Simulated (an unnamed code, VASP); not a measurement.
Two plane-wave programs on Mg

```
CELL_PARAMETERS angstrom
0.00000 3.15382 3.15382
3.15382 0.00000 3.15382
3.15382 3.15382 0.00000
ATOMIC_POSITIONS crystal
Mg 0.12500 0.12500 0.12500
Mg 0.87500 0.87500 0.87500
```

Alike in both runs: task relaxation of cell and atoms; functional LDA; k mesh 9 × 9 × 9; occupations fermi-dirac, width 0.1 eV; no spin polarisation.

|  | VASP | unnamed code |
| --- | --- | --- |
| version | VASP 6.6.1 | unnamed code |
| potentials or method | VASP PAW LDA potentials, release 64 (Mg), cutoff 600 eV | plane waves (420 eV) with PAW, scalar-relativistic |
| valence electrons in the cell | 4 | 20 |

|  | VASP | unnamed code | unnamed code less VASP |
| --- | --- | --- | --- |
| relaxed volume (Å³/atom) | 37.25 | 37.48 | +0.227 |
| relaxed cell length with the largest relative difference (Å) | 4.723 | 4.733 | +0.0096 |

LDA's correlation is that of Perdew and Zunger in VASP and of Perdew and Wang (1992) in the unnamed code. VASP's potentials hold 4 valence electrons a cell and the unnamed code's 20, so a difference there can come from the potentials and not from the codes.

Noted on VASP's run: the volume moved by over 15 %.

Cost of the runs:

- unnamed code: 2.2 s of wall time on 2 threads of an Intel Xeon Platinum 8559C (Emerald Rapids), started by `dft run input.yaml --threads 2 --pin off --max-ram 5120MiB --backend cpu --events-out ev --progress --plain --runs-dir out`.

Each time is that of a single run on a host shared with other jobs, which can slow it. The unnamed code's time covers its whole relaxation, of 5 steps. The unnamed code was a development build.
